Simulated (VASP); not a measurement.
# InP4 (P1) in VASP: single point with PBEsol

Aim: the single point of InP4 with PBEsol.

Everything below comes from runs of VASP 6.6.1. Logs are shortened: lines on timing, memory, paths and dates and some standing lists are left out, and cuts for length are marked.

## Step 1: The cell of the first run

The typed cell holds 15 atoms: a = 7.273 Å, b = 7.321 Å, c = 7.607 Å, α = 59.70°, β = 63.01°, γ = 61.36°.

## Step 2: Single point, PBEsol

INCAR

```
SYSTEM = InP4
PREC = Accurate
ENCUT = 520
EDIFF = 1E-7
ISMEAR = 0
SIGMA = 0.1
LREAL = Auto
LASPH = .True.
NELM = 100
ALGO = Normal
ISIF = 2
LWAVE = .False.
LCHARG = .True.
GGA = PS
LELF = .True.
LVHAR = .True.
NBANDS = 62
ISYM = 0
```

KPOINTS

```
Automatic mesh
0
Gamma
  2 2 2
  0.5 0.5 0.5
```

POSCAR

```
InP4
1.0
    3.5737964692     -6.3334921508     -0.0802126875
    7.3187046251      0.0987913785      0.1338513673
    3.7489899771     -1.9282549871      6.3317699032
In P
3 12
Direct
    0.8503224216      0.8823872168      0.4198392883
    0.3529082633      0.3713339792      0.9231866164
    0.6291232018      0.6255404697      0.1072616215
    0.8794717041      0.8867501843      0.8952685949
    0.3499754506      0.3645113554      0.4244666844
    0.3219753833      0.8906265229      0.9039123934
    0.8396090067      0.3742032384      0.4266133718
    0.8730557068      0.3469626494      0.9047298209
    0.3931006210      0.8244063512      0.3975946509
    0.6280624823      0.6122124079      0.5955478102
    0.1226688666      0.1166855270      0.0832653817
    0.6112168314      0.1807921313      0.5882590168
    0.1165270303      0.6687293447      0.0912964656
    0.1817803955      0.6122267460      0.5796636448
    0.6863343242      0.1109507531      0.0766509727
```

Potentials or basis: VASP PAW PBE potentials, release 64 (In_d, P).

Run with:

```
cat potpaw_PBE.64/In_d/POTCAR potpaw_PBE.64/P/POTCAR > POTCAR
mpirun -np 1 vasp_std > vasp.out
```

OUTCAR:

```text
SYSTEM = InP4
   PREC = Accurate
   ENCUT = 520
   EDIFF = 1E-7
   ISMEAR = 0
   LREAL = Auto
   LASPH = .True.
   NELM = 100
   ISIF = 2
   GGA = PS
   ISYM = 0

 ion  position               nearest neighbor table
   1  0.850  0.882  0.420-  12 2.57  10 2.60  14 2.62  15 2.75  11 2.76  13 3.02
   2  0.353  0.371  0.923-  13 2.56  11 2.57  15 2.60  14 2.77  10 2.78  12 2.95
   3  0.629  0.626  0.107-   8 2.63   6 2.66   4 2.67   9 2.71   7 2.79   5 2.87  12 3.46
   4  0.879  0.887  0.895-  15 2.21  13 2.24   3 2.67
   5  0.350  0.365  0.424-  14 2.21  12 2.23   3 2.87
   6  0.322  0.891  0.904-  11 2.21  13 2.23   3 2.66
   7  0.840  0.374  0.427-  12 2.22  10 2.22   3 2.79
   8  0.873  0.347  0.905-  15 2.21  11 2.23   3 2.63  10 2.89
   9  0.393  0.824  0.398-  14 2.21  10 2.24   3 2.71
  10  0.628  0.612  0.596-   7 2.22   9 2.24   1 2.60   2 2.78   8 2.89
  11  0.123  0.117  0.083-   6 2.21   8 2.23   2 2.57   1 2.76
  12  0.611  0.181  0.588-   7 2.22   5 2.23   1 2.57   2 2.95   3 3.46
  13  0.117  0.669  0.091-   6 2.23   4 2.24   2 2.56   1 3.02
  14  0.182  0.612  0.580-   9 2.21   5 2.21   1 2.62   2 2.77
  15  0.686  0.111  0.077-   4 2.21   8 2.21   2 2.60   1 2.75

IMPORTANT INFORMATION: All symmetrisations will be switched off!
NOSYMM: (Re-)initialisation of all symmetry stuff for point group C_1.

----------------------------------------------------------------------------------------

                                     Primitive cell

  volume of cell :     294.6377

  direct lattice vectors                    reciprocal lattice vectors
     3.573796469 -6.333492151 -0.080212688     0.002999019 -0.155575992 -0.049154261
     7.318704625  0.098791378  0.133851367     0.136631839  0.077821598 -0.057199096
     3.748989977 -1.928254987  6.331769903    -0.002850356 -0.003616002  0.158520192

  length of vectors
     7.272659631  7.320595148  7.606865534     0.163184021  0.167320642  0.158587047

  position of ions in fractional coordinates (direct lattice)
     0.850322422  0.882387217  0.419839288
     0.352908263  0.371333979  0.923186616
     0.629123202  0.625540470  0.107261622
     0.879471704  0.886750184  0.895268595
     0.349975451  0.364511355  0.424466684
     0.321975383  0.890626523  0.903912393
     0.839609007  0.374203238  0.426613372
     0.873055707  0.346962649  0.904729821
     0.393100621  0.824406351  0.397594651
     0.628062482  0.612212408  0.595547810
     0.122668867  0.116685527  0.083265382
     0.611216831  0.180792131  0.588259017
     0.116527030  0.668729345  0.091296466
     0.181780395  0.612226746  0.579663645
     0.686334324  0.110950753  0.076650973

  ion indices of the primitive-cell ions
   primitive index   ion index
                 1           1
                 2           2
                 3           3
                 4           4
                 5           5
                 6           6
                 7           7
                 8           8
                 9           9
                10          10
                11          11
                12          12
                13          13
                14          14
                15          15

----------------------------------------------------------------------------------------

 KPOINTS: Automatic mesh

Automatic generation of k-mesh.
 Grid dimensions read from file:
 generate k-points for:    2    2    2

 Generating k-lattice:

  Cartesian coordinates                     Fractional coordinates (reciprocal lattice)
     0.001499509 -0.077787996 -0.024577131     0.500000000 -0.000000000 -0.000000000
     0.068315920  0.038910799 -0.028599548    -0.000000000  0.500000000 -0.000000000
    -0.001425178 -0.001808001  0.079260096     0.000000000  0.000000000  0.500000000

  Length of vectors
     0.081592011  0.083660321  0.079293523

  Shift w.r.t. Gamma in fractional coordinates (k-lattice)
     0.500000000  0.500000000  0.500000000

 Subroutine IBZKPT returns following result:
 ===========================================

 Found      4 irreducible k-points:

 Following reciprocal coordinates:
            Coordinates               Weight
  0.250000  0.250000  0.250000      2.000000
 -0.250000  0.250000  0.250000      2.000000
  0.250000 -0.250000  0.250000      2.000000
 -0.250000 -0.250000  0.250000      2.000000
   k-points           NKPTS =      4   k-points in BZ     NKDIM =      4   number of bands    NBANDS=     62
   number of dos      NEDOS =    301   number of ions     NIONS =     15
   total plane-waves  NPLWV = 174960
   dimension x,y,z NGX =    54 NGY =   54 NGZ =   60
   dimension x,y,z NGXF=   108 NGYF=  108 NGZF=  120
   ions per type =               3  12
   NGX,Y,Z   is equivalent  to a cutoff of  12.34, 12.26, 13.11 a.u.
   NGXF,Y,Z  is equivalent  to a cutoff of  24.69, 24.53, 26.23 a.u.
 SYSTEM =  InP4
   PREC   = accura    normal or accurate (medium, high low for compatibility)
   ISTART =      0    job   : 0-new  1-cont  2-samecut
   ICHARG =      2    charge: 1-file 2-atom 10-const
   ISPIN  =      1    spin polarized calculation?
   LNONCOLLINEAR =      F non collinear calculations
   LSORBIT =      F    spin-orbit coupling
   LASPH  =      T    aspherical Exc in radial PAW
   ENCUT  =  520.0 eV  38.22 Ry    6.18 a.u.  13.52 13.61 14.14*2*pi/ulx,y,z
   NELM   =    100;   NELMIN=  2; NELMDL= -5     # of ELM steps
   EDIFF  = 0.1E-06   stopping-criterion for ELM
   LREAL  =      T    real-space projection
   EDIFFG = 0.1E-05   stopping-criterion for IOM
   NSW    =      0    number of steps for IOM
   IBRION =     -1    ionic relax: 0-MD 1-quasi-New 2-CG
   NFREE  =      0    steps in history (QN), initial steepest desc. (CG)
   ISIF   =      2    stress and relaxation
   ISYM   =      0    0-nonsym 1-usesym 2-fastsym
   POTIM  = 0.5000    time-step for ionic-motion
   TEBEG  =    0.0;   TEEND  =   0.0 temperature during run
   PSTRESS=    0.0 pullay stress
   NELECT =      99.0000    total number of electrons
   NUPDOWN=      -1.0000    fix difference up-down
   EMIN   =  10.00;   EMAX   =-10.00  energy-range for DOS
   EFERMI =   0.00;   METHOD = LEGACY
   ISMEAR =     0;   SIGMA  =   0.10  broadening in eV -4-tet -1-fermi 0-gaus
   EFERMI_NEDOS =   21; number of points for ismear=-14 and -15
   IALGO  =     38    algorithm
   IMIX   =      4    mixing-type and parameters
     AMIX     =   0.40;   BMIX     =  1.00
     AMIX_MAG =   1.60;   BMIX_MAG =  1.00
  volume/ion in A,a.u.               =      19.64       132.55
  Fermi-wavevector in a.u.,A,eV,Ry     =   1.138126  2.150747 17.624056  1.295332
  Thomas-Fermi vector in A             =   2.274831
   LORBIT       =      0    0 simple, 1 ext, 2 COOP (PROOUT), +10 PAW based schemes
   GGA     = PS    functional components
   LHFCALC =     F    Hartree Fock is set to
   AEXX    =    0.0000 exact exchange contribution
   IVDW    =     0    specifies the selected vdW correction
   LEPSILON=     F    determine dielectric tensor
   LRPA    =     F    only Hartree local field effects (RPA)
 non-spin polarized calculation
 Gauss-broadening in eV      SIGMA  =   0.10
  energy-cutoff  :      520.00
  volume of cell :      294.64
 maximum number of plane-waves:      7951
 NGX is ok and might be reduce to    54

 number of electron      98.9999998 magnetization

 Free energy of the ion-electron system (eV)
  ---------------------------------------------------
  ext. energy  EPLUGINS =         0.00000000
  ---------------------------------------------------
  free energy    TOTEN  =       -77.32216017 eV

  energy without entropy =      -77.31685173  energy(sigma->0) =      -77.31950595

 E-fermi :   6.3904     XC(G=0): -10.2773

 val. band max:        6.2591113003   @ k =   0.2500  -0.2500   0.2500
 cond. band min:       6.5202594764   @ k =  -0.2500   0.2500   0.2500
 fundamental gap:      0.2611481761
 Fermi energy:         6.3904303050

 k-point     1 :       0.2500    0.2500    0.2500
  band No.  band energies     occupation
      1      -8.0401      2.00000
      2      -7.9667      2.00000
      3      -7.9493      2.00000
      4      -7.8733      2.00000
      5      -7.8468      2.00000
      6      -7.8198      2.00000
[... 53 lines left out ...]
     60       9.5026      0.00000
     61       9.6373      0.00000

 k-point     2 :      -0.2500    0.2500    0.2500
  band No.  band energies     occupation
      1      -8.0381      2.00000
      2      -7.9690      2.00000
      3      -7.9527      2.00000
      4      -7.9130      2.00000
      5      -7.8487      2.00000
      6      -7.8083      2.00000
[... 53 lines left out ...]
     60      10.1471      0.00000
     61      10.2384      0.00000

 k-point     3 :       0.2500   -0.2500    0.2500
  band No.  band energies     occupation
      1      -8.0194      2.00000
      2      -7.9888      2.00000
      3      -7.9368      2.00000
      4      -7.9117      2.00000
      5      -7.8507      2.00000
      6      -7.8219      2.00000
[... 53 lines left out ...]
     60      10.0929      0.00000
     61      10.2703      0.00000

 k-point     4 :      -0.2500   -0.2500    0.2500
  band No.  band energies     occupation
      1      -8.0038      2.00000
      2      -7.9772      2.00000
      3      -7.9420      2.00000
      4      -7.8911      2.00000
      5      -7.8609      2.00000
      6      -7.8498      2.00000
[... 53 lines left out ...]
     60       9.8487      0.00000
     61      10.0223      0.00000
 [bands above 61 left out]

------------------------ aborting loop because EDIFF is reached ----------------------------------------

  FORCE on cell =-STRESS in cart. coord.  units (eV):
  Direction    XX          YY          ZZ          XY          YZ          ZX
  --------------------------------------------------------------------------------------
  -------------------------------------------------------------------------------------
  Total       -0.1209937     -0.0486597     -0.0529831      0.0261422     -0.0517077      0.1611735
  in kB       -0.6579384     -0.2646013     -0.2881108      0.1421558     -0.2811754      0.8764275
  external PRESSURE =      -0.4035502 kB  Pullay stress =       0.0000000 kB

 VOLUME and BASIS-vectors are now :
 -----------------------------------------------------------------------------
  energy-cutoff  :      520.00
  volume of cell :      294.64
      direct lattice vectors                 reciprocal lattice vectors
     3.573796469 -6.333492151 -0.080212688     0.002999019 -0.155575992 -0.049154261
     7.318704625  0.098791378  0.133851367     0.136631839  0.077821598 -0.057199096
     3.748989977 -1.928254987  6.331769903    -0.002850356 -0.003616002  0.158520192

 POSITION                                       TOTAL-FORCE (eV/Angst)
 -----------------------------------------------------------------------------------
     11.07078     -6.10790      2.70823         0.013596     -0.016324     -0.004466
      7.43992     -3.97860      5.86680        -0.000206      0.014569     -0.005858
      7.22863     -4.12958      0.71242        -0.012674     -0.014595      0.004526
     12.98927     -7.20883      5.71678         0.022969      0.001006      0.016020
      5.50981     -2.99904      2.70834         0.020873     -0.011570      0.021874
     11.05767     -3.69422      5.81675         0.006010      0.022137      0.033906
      7.33864     -6.10331      2.68396        -0.021267      0.032292      0.019695
      9.05126     -7.23976      5.70495        -0.022976     -0.022258      0.034745
      8.92903     -3.17492      2.59629        -0.015969      0.006323      0.039492
      8.95787     -5.06572      3.80244        -0.000754      0.007923     -0.023279
      1.60454     -0.92595      0.53300        -0.018457      0.015029     -0.021214
      5.71291     -4.98759      3.69989         0.012505     -0.002761     -0.038518
      5.65295     -0.84800      0.65823         0.004280     -0.005288     -0.021139
      7.30351     -2.20856      3.73766         0.006096     -0.017550     -0.029101
      3.55220     -4.48373      0.44513         0.005975     -0.008932     -0.026682
 -----------------------------------------------------------------------------------
    total drift:                               -0.009066     -0.011032     -0.031859

  FREE ENERGIE OF THE ION-ELECTRON SYSTEM (eV)
  ---------------------------------------------------
  free  energy   TOTEN  =       -77.3221601655 eV

  energy  without entropy=      -77.3168517254  energy(sigma->0) =      -77.31950595
```

Wall time 2.1 min (1 thread of Intel Xeon 6975P-C (Granite Rapids), shared host); peak memory 0.39 GiB.

What came out:

```
Free energy            : -77.3222 eV
Pressure               : 0.0 GPa
Largest force          : 0.047 eV/Å
Band gap on the k mesh : zero (an odd number of electrons rules out a gap without spin polarisation)
```

Forces in eV/Å, atoms in the order of the input:
```
In   0.014 -0.016 -0.004
In   0.000  0.015 -0.006
In  -0.013 -0.015  0.005
P    0.023  0.001  0.016
P    0.021 -0.012  0.022
P    0.006  0.022  0.034
P   -0.021  0.032  0.020
P   -0.023 -0.022  0.035
P   -0.016  0.006  0.039
P   -0.001  0.008 -0.023
P   -0.018  0.015 -0.021
P    0.013 -0.003 -0.039
P    0.004 -0.005 -0.021
P    0.006 -0.018 -0.029
P    0.006 -0.009 -0.027
```

Levels at points of the mesh, in eV from the Fermi level:
```csv
k point,band 45,band 46,band 47,band 48,band 49,band 50,band 51,band 52,band 53,band 54
"(0.25, 0.25, 0.25)",-0.96,-0.60,-0.47,-0.34,-0.33,0.32,0.39,0.91,1.99,2.19
```

Caveat: the k points lie up to 0.53 Å⁻¹ apart, too coarse for converged energies and pressures of a metal; the PAW data sets were made with another functional, which shifts forces and pressure a little; spin-orbit coupling is left out, which moves the levels of the heavy elements; an odd number of electrons without spin polarisation forces a metal; a magnetic or distorted state may lie lower.

The gap in the log of VASP goes by the Fermi energy; the results here count the filled bands.